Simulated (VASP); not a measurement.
# HC10 in VASP: further runs, part 2 of 2

VASP 6.6.1. Earlier steps stand in the parts before.

**3. Single point, PBE**

Contents of INCAR:

```
SYSTEM = HC10
PREC     = Accurate       ! precision mode
ENCUT    = 520            ! plane-wave cutoff, eV
EDIFF    = 1E-6           ! SCF threshold, eV
ISMEAR   = 0              ! smearing method
SIGMA    = 0.1            ! smearing width, eV
LREAL    = Auto         
LASPH    = .TRUE.         ! aspherical terms in the spheres
NELM     = 80             ! most SCF steps
ALGO     = Normal         ! electronic algorithm
ISIF     = 2              ! what is computed and relaxed
LWAVE    = .FALSE.        ! write WAVECAR
LCHARG   = .FALSE.        ! write CHGCAR
LDIPOL   = .TRUE.       
IDIPOL   = 3            
DIPOL    = 0.5 0.5 0.302
GGA      = PE             ! functional
NBANDS   = 58             ! bands
```

Contents of KPOINTS:

```
regular mesh
0
G
  4 3 1
  0 0 0
```

Contents of POSCAR:

```
HC10
1.0
    8.5436715410      0.0000000000      0.0000000000
   -2.1359178852      8.6110540228      0.0000000000
    0.0000000000      0.0000000000     22.7788015587
C H
20 2
Direct
    0.0782061927      0.9794914374      0.1756018634
    0.5782061927      0.9794914374      0.1756018634
    0.4115395260      0.9794914374      0.1756018634
    0.9115395260      0.9794914374      0.1756018634
    0.3230790520      0.9589828748      0.2291807119
    0.8230790520      0.9589828748      0.2291807119
    0.1564123854      0.9589828748      0.2291807119
    0.6564123854      0.9589828748      0.2291807119
    0.0669021191      0.9383827998      0.2826780623
    0.5669021191      0.9383827998      0.2826780623
    0.4022889535      0.9383826011      0.2826780666
    0.9022889535      0.9383826011      0.2826780666
    0.3111130358      0.9176686260      0.3364248459
    0.8111130358      0.9176686260      0.3364248459
    0.1477209834      0.9176686383      0.3364247639
    0.6477209834      0.9176686383      0.3364247639
    0.0473696299      0.8987954532      0.3853929922
    0.5473696299      0.8987954532      0.3853929922
    0.4020260968      0.8987947219      0.3853934781
    0.9020260968      0.8987947219      0.3853934781
    0.2457674226      0.2321282990      0.4995342034
    0.3218471264      0.2321282990      0.4995342034
```

Potentials or basis: VASP PAW PBE potentials, release 64 (C, H).

Launch:

```console
$ cat potpaw_PBE.64/C/POTCAR potpaw_PBE.64/H/POTCAR > POTCAR
$ mpirun -np 1 vasp_std > vasp.out
```

OUTCAR:

```text
SYSTEM = HC10
   PREC = Accurate
   ENCUT = 520
   EDIFF = 1E-6
   ISMEAR = 0
   LREAL = Auto
   LASPH = .TRUE.
   NELM = 80
   ISIF = 2
   GGA = PE

 ion  position               nearest neighbor table
   1  0.078  0.979  0.176-   7 1.42   4 1.42
   2  0.578  0.979  0.176-   8 1.42   3 1.42
   3  0.412  0.979  0.176-   5 1.42   2 1.42
   4  0.912  0.979  0.176-   6 1.42   1 1.42
   5  0.323  0.959  0.229-   7 1.42   3 1.42  11 1.43
   6  0.823  0.959  0.229-   8 1.42   4 1.42  12 1.43
   7  0.156  0.959  0.229-   5 1.42   1 1.42   9 1.43
   8  0.656  0.959  0.229-   6 1.42   2 1.42  10 1.43
   9  0.067  0.938  0.283-  12 1.41   7 1.43  15 1.44
  10  0.567  0.938  0.283-  11 1.41   8 1.43  16 1.44
  11  0.402  0.938  0.283-  10 1.41   5 1.43  13 1.44
  12  0.902  0.938  0.283-   9 1.41   6 1.43  14 1.44
  13  0.311  0.918  0.336-  19 1.39  15 1.40  11 1.44
  14  0.811  0.918  0.336-  20 1.39  16 1.40  12 1.44
  15  0.148  0.918  0.336-  17 1.39  13 1.40   9 1.44
  16  0.648  0.918  0.336-  18 1.39  14 1.40  10 1.44
[... 229 lines left out ...]
      2     -21.8586      2.00000
      3     -21.5880      2.00000
      4     -21.3355      2.00000
      5     -20.1584      2.00000
      6     -19.7374      2.00000
[... 381 lines left out ...]
     52       0.7206      0.00000
     53       0.8131      0.00000
 [bands above 53 left out]

------------------------ aborting loop because EDIFF is reached ----------------------------------------

 vacuum level on the upper side and lower side of the slab       (xc-potential included)        -0.368         0.287

  FORCE on cell =-STRESS in cart. coord.  units (eV):
  Direction    XX          YY          ZZ          XY          YZ          ZX
  --------------------------------------------------------------------------------------
  -------------------------------------------------------------------------------------
  Total        0.5412670     -0.2485464     -5.0927415     -0.0002164      0.6954533      0.0133827
  in kB        0.5174762     -0.2376218     -4.8688959     -0.0002069      0.6648854      0.0127945
  external PRESSURE =      -1.5296805 kB  Pullay stress =       0.0000000 kB

 VOLUME and BASIS-vectors are now :
 -----------------------------------------------------------------------------
  energy-cutoff  :      520.00
  volume of cell :     1675.84
      direct lattice vectors                 reciprocal lattice vectors
     8.543671541  0.000000000  0.000000000     0.117045698  0.029032451  0.000000000
    -2.135917885  8.611054023  0.000000000     0.000000000  0.116129802  0.000000000
     0.000000000  0.000000000 22.778801559     0.000000000  0.000000000  0.043900466

 POSITION                                       TOTAL-FORCE (eV/Angst)
 -----------------------------------------------------------------------------------
     -1.42395      8.43445      4.00000        -6.818740     -0.158669      1.122147
      2.84789      8.43445      4.00000        -6.818702     -0.159050      1.122057
      1.42395      8.43445      4.00000         6.818017     -0.160697      1.123015
      5.69578      8.43445      4.00000         6.818031     -0.161051      1.122916
      0.71197      8.25785      5.22046        -0.449967      0.165452     -1.157857
      4.98381      8.25785      5.22046        -0.449627      0.165718     -1.157925
[... 14 lines left out ...]
      1.60395      1.99887     11.37879        -4.883784     -0.002728     -0.004683
      2.25395      1.99887     11.37879         4.886190     -0.001787     -0.003918
 -----------------------------------------------------------------------------------
    total drift:                               -0.026138     -0.001195      0.048370

  FREE ENERGIE OF THE ION-ELECTRON SYSTEM (eV)
  ---------------------------------------------------
  free  energy   TOTEN  =      -171.8987037454 eV

  energy  without entropy=     -171.8914243486  energy(sigma->0) =     -171.89506405

 vacuum level on the upper side and lower side of the slab         0.758         1.425
```

Wall time 21 min (1 thread of Intel Xeon 6975P-C (Granite Rapids), shared host); peak memory 1.6 GiB.

Results:

```yaml
Free_energy: -171.8987 eV
Largest_force: 6.912 eV/Å
Band_gap_on_the_k_mesh: 0.26 eV (least direct gap 0.36 eV)
```

Forces on the atoms (eV/Å):
```
C   -6.819 -0.159  1.122
C   -6.819 -0.159  1.122
C    6.818 -0.161  1.123
C    6.818 -0.161  1.123
C   -0.450  0.165 -1.158
C   -0.450  0.166 -1.158
C    0.456  0.164 -1.159
C    0.455  0.165 -1.159
C   -0.012  0.002 -0.013
C   -0.012  0.002 -0.014
C    0.020  0.006 -0.015
C    0.019  0.007 -0.016
C   -0.091 -0.007  0.018
C   -0.088 -0.008  0.015
C    0.082 -0.002  0.017
C    0.079 -0.002  0.015
C   -0.013 -0.002  0.031
C   -0.012 -0.003  0.036
C    0.009 -0.005  0.036
C    0.008 -0.006  0.041
H   -4.884 -0.003 -0.005
H    4.886 -0.002 -0.004
```

**4. Single point, PBE**

Contents of INCAR:

```
  PREC = Accurate
  ENCUT = 520
  EDIFF = 1E-7
  ISMEAR = 0
  SIGMA = 0.1
  LREAL = Auto
  LASPH = T
  NELM = 100
  ALGO = Normal
  ISIF = 2
  LWAVE = F
  LCHARG = F
  LDIPOL = T
  IDIPOL = 3
  DIPOL = 0.5 0.5 0.299
  GGA = PE
  NBANDS = 58
```

Contents of KPOINTS:

```
regular mesh
0
Gamma
  4 3 1
```

Edit POSCAR of step 3 so:

```diff
@@ -28,3 +28,3 @@
     0.9020260968      0.8987947219      0.3853934781
-    0.2457674226      0.2321282990      0.4995342034
-    0.3218471264      0.2321282990      0.4995342034
+    0.2146917898      0.2321282990      0.4753889472
+    0.3529227592      0.2321282990      0.4753889472
```

Launch:

```console
$ cat potpaw_PBE.64/C/POTCAR potpaw_PBE.64/H/POTCAR > POTCAR
$ mpirun -np 1 vasp_std > vasp.out
```

It took 23 min on 1 thread of Intel Xeon 6975P-C (Granite Rapids), shared host; peak memory 1.6 GiB.

Results (log left out):

```
Free energy            : -170.6307 eV
Largest force          : 6.912 eV/Å
Band gap on the k mesh : 0.26 eV (least direct gap 0.36 eV)
```

Forces in eV/Å, atoms in the order of the input:
```
C   -6.819 -0.158  1.122
C   -6.818 -0.160  1.122
C    6.818 -0.160  1.123
C    6.818 -0.162  1.123
C   -0.451  0.165 -1.158
C   -0.449  0.166 -1.158
C    0.456  0.164 -1.158
C    0.455  0.165 -1.159
C   -0.012  0.002 -0.012
C   -0.012  0.003 -0.014
C    0.020  0.006 -0.014
C    0.018  0.007 -0.016
C   -0.098 -0.007  0.019
C   -0.086 -0.009  0.012
C    0.088 -0.001  0.020
C    0.078 -0.003  0.013
C   -0.016 -0.001  0.022
C   -0.008 -0.002  0.042
C    0.009 -0.002  0.031
C    0.004 -0.005  0.049
H    4.667 -0.005 -0.006
H   -4.662 -0.002 -0.004
```

Levels at points of the mesh, in eV from the valence-band top:
| k point | band 37 | band 38 | band 39 | band 40 | band 41 | band 42 | band 43 | band 44 | band 45 | band 46 |
| --- | --- | --- | --- | --- | --- | --- | --- | --- | --- | --- |
| (0.00, 0.00, 0.00) | -1.40 | -1.10 | -0.83 | -0.73 | 0.00 | 0.65 | 1.06 | 1.20 | 1.34 | 2.10 |
| (0.50, 0.00, 0.00) | -1.75 | -1.02 | -1.02 | -1.00 | -1.00 | 0.75 | 0.75 | 1.69 | 1.70 | 2.95 |

**5. Single point, PBE**

Contents of INCAR:

```
SYSTEM = HC10
PREC = Accurate ; ENCUT = 520
EDIFF = 1E-6 ; ISMEAR = 0
SIGMA = 0.1 ; LREAL = Auto
LASPH = .TRUE. ; NELM = 80
ALGO = Normal ; ISIF = 2
LWAVE = .FALSE. ; LCHARG = .FALSE.
LDIPOL = .TRUE. ; IDIPOL = 3
DIPOL = 0.5 0.5 0.299 ; GGA = PE
NBANDS = 58
```

Contents of KPOINTS:

```
Automatic mesh
0
G
  4 3 1
  0 0 0
```

Edit POSCAR of step 4 so:

```diff
@@ -28,3 +28,3 @@
     0.9020260968      0.8987947219      0.3853934781
-    0.2146917898      0.2321282990      0.4753889472
-    0.3529227592      0.2321282990      0.4753889472
+    0.1963156151      0.2321282990      0.4753889472
+    0.3712989338      0.2321282990      0.4753889472
```

Launch:

```console
$ cat potpaw_PBE.64/C/POTCAR potpaw_PBE.64/H/POTCAR > POTCAR
$ mpirun -np 1 vasp_std > vasp.out
```

It took 31 min on 1 thread of Intel Xeon 8481C, shared host; peak memory 1.6 GiB.

It converged, with:

```
Free energy            : -169.2366 eV
Largest force          : 6.912 eV/Å
Band gap on the k mesh : 0.26 eV (least direct gap 0.36 eV)
```

Forces on the atoms (eV/Å):
```
C   -6.818 -0.158  1.122
C   -6.818 -0.160  1.122
C    6.817 -0.160  1.123
C    6.818 -0.162  1.123
C   -0.451  0.165 -1.157
C   -0.449  0.167 -1.158
C    0.457  0.163 -1.158
C    0.455  0.165 -1.159
C   -0.012  0.002 -0.011
C   -0.012  0.003 -0.014
C    0.020  0.006 -0.013
C    0.018  0.008 -0.016
C   -0.102 -0.007  0.019
C   -0.084 -0.011  0.012
C    0.092 -0.001  0.021
C    0.076 -0.004  0.012
C   -0.014  0.002  0.020
C   -0.003 -0.002  0.044
C    0.007  0.001  0.032
C   -0.001 -0.005  0.052
H    4.078 -0.008 -0.008
H   -4.072 -0.005 -0.006
```

Levels at points of the mesh, in eV from the valence-band top:
```csv
k point,band 37,band 38,band 39,band 40,band 41,band 42,band 43,band 44,band 45,band 46
"(0.00, 0.00, 0.00)",-1.40,-1.10,-0.83,-0.73,0.00,0.65,1.06,1.20,1.34,2.10
"(0.50, 0.00, 0.00)",-1.75,-1.02,-1.02,-1.00,-1.00,0.75,0.75,1.69,1.70,2.20
```

**6. Single point, PBE**

Contents of INCAR:

```
SYSTEM = HC10
PREC = Accurate ; ENCUT = 520
EDIFF = 1E-7 ; ISMEAR = 0
SIGMA = 0.1 ; LREAL = Auto
LASPH = .True. ; NELM = 100
ALGO = Normal ; ISIF = 2
LWAVE = .False. ; LCHARG = .True.
LDIPOL = .True. ; IDIPOL = 3
DIPOL = 0.5 0.5 0.297 ; GGA = PE
LELF = .True. ; LVHAR = .True.
LVACPOTAV = .True. ; NBANDS = 58
```

Contents of KPOINTS:

```
Automatic mesh
0
Gamma
  4 3 1
  0 0 0
```

Edit POSCAR of step 5 so:

```diff
@@ -28,3 +28,3 @@
     0.9020260968      0.8987947219      0.3853934781
-    0.1963156151      0.2321282990      0.4753889472
-    0.3712989338      0.2321282990      0.4753889472
+    0.2300247762      0.2321282990      0.4472926491
+    0.3375897728      0.2321282990      0.4472926491
```

Potentials or basis: VASP PAW PBE potentials, release 64 (C, H).

Launch:

```console
$ cat potpaw_PBE.64/C/POTCAR potpaw_PBE.64/H/POTCAR > POTCAR
$ mpirun -np 1 vasp_std > vasp.out
```

OUTCAR:

```text
SYSTEM = HC10
   PREC = Accurate
   ENCUT = 520
   EDIFF = 1E-7
   ISMEAR = 0
   LREAL = Auto
   LASPH = .True.
   NELM = 100
   ISIF = 2
   GGA = PE

 ion  position               nearest neighbor table
   1  0.078  0.979  0.176-   7 1.42   4 1.42
   2  0.578  0.979  0.176-   8 1.42   3 1.42
   3  0.412  0.979  0.176-   5 1.42   2 1.42
   4  0.912  0.979  0.176-   6 1.42   1 1.42
   5  0.323  0.959  0.229-   7 1.42   3 1.42  11 1.43
   6  0.823  0.959  0.229-   8 1.42   4 1.42  12 1.43
   7  0.156  0.959  0.229-   5 1.42   1 1.42   9 1.43
[... 634 lines left out ...]
  Total       -5.8430012     -0.2187907     -5.0710624      0.0123424      0.7179238      0.0212791
  in kB       -5.5861788     -0.2091740     -4.8481697      0.0117999      0.6863682      0.0203438
  external PRESSURE =      -3.5478408 kB  Pullay stress =       0.0000000 kB

 VOLUME and BASIS-vectors are now :
 -----------------------------------------------------------------------------
  energy-cutoff  :      520.00
  volume of cell :     1675.84
      direct lattice vectors                 reciprocal lattice vectors
     8.543671541  0.000000000  0.000000000     0.117045698  0.029032451  0.000000000
    -2.135917885  8.611054023  0.000000000     0.000000000  0.116129802  0.000000000
     0.000000000  0.000000000 22.778801559     0.000000000  0.000000000  0.043900466

 POSITION                                       TOTAL-FORCE (eV/Angst)
 -----------------------------------------------------------------------------------
     -1.42395      8.43445      4.00000        -6.818587     -0.158252      1.121975
      2.84789      8.43445      4.00000        -6.818101     -0.159645      1.121754
      1.42395      8.43445      4.00000         6.817706     -0.160385      1.122871
      5.69578      8.43445      4.00000         6.817513     -0.161553      1.122614
      0.71197      8.25785      5.22046        -0.450803      0.165365     -1.157267
      4.98381      8.25785      5.22046        -0.449170      0.166450     -1.157920
[... 14 lines left out ...]
      1.46945      1.99887     10.18879         3.528974      0.000475     -0.001294
      2.38845      1.99887     10.18879        -3.521933      0.004332      0.000071
 -----------------------------------------------------------------------------------
    total drift:                               -0.025947     -0.001229      0.048205

  FREE ENERGIE OF THE ION-ELECTRON SYSTEM (eV)
  ---------------------------------------------------
  free  energy   TOTEN  =      -171.7676048032 eV

  energy  without entropy=     -171.7603299413  energy(sigma->0) =     -171.76396737

 vacuum level on the upper side and lower side of the slab         0.788         1.458
```

OSZICAR:

```text
N       E                     dE             d eps       ncg     rms          rms(c)
DAV:   1     0.697412789024E+03    0.69741E+03   -0.26753E+04   948   0.966E+02
DAV:   2     0.123288419508E+01   -0.69618E+03   -0.65152E+03  1256   0.211E+02
DAV:   3    -0.176535559863E+03   -0.17777E+03   -0.17547E+03  1032   0.112E+02
DAV:   4    -0.185406427603E+03   -0.88709E+01   -0.87503E+01   972   0.333E+01
[... 21 lines left out ...]
DAV:  26    -0.171767603711E+03   -0.10949E-05   -0.13541E-08   638   0.373E-04    0.142E-04
DAV:  27    -0.171767604254E+03   -0.54306E-06   -0.22574E-10   564   0.257E-04    0.588E-05
DAV:  28    -0.171767604564E+03   -0.30934E-06    0.40736E-09   572   0.223E-04    0.491E-05
DAV:  29    -0.171767604708E+03   -0.14419E-06    0.10778E-08   542   0.135E-04    0.180E-05
DAV:  30    -0.171767604803E+03   -0.95431E-07    0.11380E-08   524   0.850E-05
   1 F= -.17176760E+03 E0= -.17176397E+03  d E =-.727486E-02
```

It took 39 min on 1 thread of Intel Xeon (Emerald Rapids), shared host; peak memory 1.6 GiB.

What came out:

```yaml
Free_energy: -171.7676 eV
Largest_force: 6.912 eV/Å
Band_gap_on_the_k_mesh: 0.26 eV (least direct gap 0.36 eV)
```

Forces in eV/Å, atoms in the order of the input:
```
C   -6.819 -0.158  1.122
C   -6.818 -0.160  1.122
C    6.818 -0.160  1.123
C    6.818 -0.162  1.123
C   -0.451  0.165 -1.157
C   -0.449  0.166 -1.158
C    0.457  0.164 -1.158
C    0.455  0.165 -1.159
C   -0.012  0.003 -0.011
C   -0.012  0.003 -0.014
C    0.020  0.007 -0.014
C    0.018  0.007 -0.016
C   -0.101 -0.010  0.018
C   -0.086 -0.010  0.013
C    0.089 -0.005  0.019
C    0.078 -0.003  0.013
C   -0.017 -0.005  0.018
C   -0.008 -0.003  0.041
C    0.009 -0.003  0.031
C    0.005 -0.006  0.048
H    3.529  0.000 -0.001
H   -3.522  0.004  0.000
```

Levels at points of the mesh, in eV from the valence-band top:
| k point | band 37 | band 38 | band 39 | band 40 | band 41 | band 42 | band 43 | band 44 | band 45 | band 46 |
| --- | --- | --- | --- | --- | --- | --- | --- | --- | --- | --- |
| (0.00, 0.00, 0.00) | -1.40 | -1.10 | -0.83 | -0.73 | 0.00 | 0.65 | 1.06 | 1.20 | 1.34 | 2.10 |
| (0.50, 0.00, 0.00) | -1.75 | -1.02 | -1.02 | -1.00 | -1.00 | 0.75 | 0.75 | 1.69 | 1.70 | 2.95 |

**7. Single point, PBE**

Contents of INCAR:

```
SYSTEM = HC10
ALGO = Normal
DIPOL = 0.5 0.5 0.296
EDIFF = 1E-6
ENCUT = 520
GGA = PE
IDIPOL = 3
ISIF = 2
ISMEAR = 0
LASPH = .True.
LCHARG = .False.
LDIPOL = .True.
LREAL = Auto
LWAVE = .False.
NBANDS = 58
NELM = 80
PREC = Accurate
SIGMA = 0.1
```

Contents of KPOINTS:

```
k-points
0
Gamma
  4 3 1
  0 0 0
```

Edit POSCAR of step 6 so:

```diff
@@ -28,3 +28,3 @@
     0.9020260968      0.8987947219      0.3853934781
-    0.2300247762      0.2321282990      0.4472926491
-    0.3375897728      0.2321282990      0.4472926491
+    0.1755985266      0.2321282990      0.4332445000
+    0.3920160224      0.2321282990      0.4332445000
```

Launch:

```console
$ cat potpaw_PBE.64/C/POTCAR potpaw_PBE.64/H/POTCAR > POTCAR
$ mpirun -np 1 vasp_std > vasp.out
```

It took 34 min on 1 thread of Intel Xeon (Emerald Rapids), shared host; peak memory 1.6 GiB.

Results (log left out):

```yaml
Free_energy: -168.0011 eV
Largest_force: 6.910 eV/Å
Band_gap_on_the_k_mesh: 0.26 eV (least direct gap 0.37 eV)
```

Forces on the atoms (eV/Å):
```
C   -6.817 -0.157  1.122
C   -6.817 -0.161  1.121
C    6.817 -0.160  1.122
C    6.815 -0.163  1.123
C   -0.453  0.165 -1.154
C   -0.445  0.167 -1.158
C    0.459  0.163 -1.157
C    0.451  0.165 -1.157
C   -0.008  0.003 -0.004
C   -0.015  0.009 -0.017
C    0.018  0.008 -0.012
C    0.018  0.013 -0.017
C   -0.138 -0.017  0.002
C   -0.068 -0.023  0.019
C    0.120 -0.018  0.004
C    0.060 -0.014  0.028
C    0.014  0.037  0.022
C    0.039  0.001  0.034
C   -0.017  0.038  0.049
C   -0.051 -0.002  0.047
H    2.967 -0.033 -0.009
H   -2.949 -0.021 -0.007
```

Levels at points of the mesh, in eV from the valence-band top:
| k point | band 39 | band 40 | band 41 | band 42 | band 43 | band 44 |
| --- | --- | --- | --- | --- | --- | --- |
| (0.00, 0.00, 0.00) | -0.84 | -0.73 | 0.00 | 0.65 | 0.97 | 1.07 |
| (0.50, 0.00, 0.00) | -1.02 | -1.01 | -1.00 | 0.74 | 0.75 | 1.00 |

**8. Summary**

```csv
cell,gap on the mesh (eV),largest force (eV/Å)
"as given, atomic positions A",0.26,6.91
"as given, atomic positions B",0.26,6.91
"as given, atomic positions C",0.26,6.91
"as given, atomic positions D",0.26,6.91
"as given, atomic positions E",0.26,6.91
"as given, atomic positions F",0.26,6.91
```

Alike in all rows: task single point; level PBE; potentials or basis VASP PAW PBE potentials, release 64 (C, H); no spin polarisation; k mesh 4 × 3 × 1; cutoff (eV) 520; smearing gaussian 0.1 eV.

Total energies depend on the potentials used, so only differences within one code and one set of settings carry meaning.
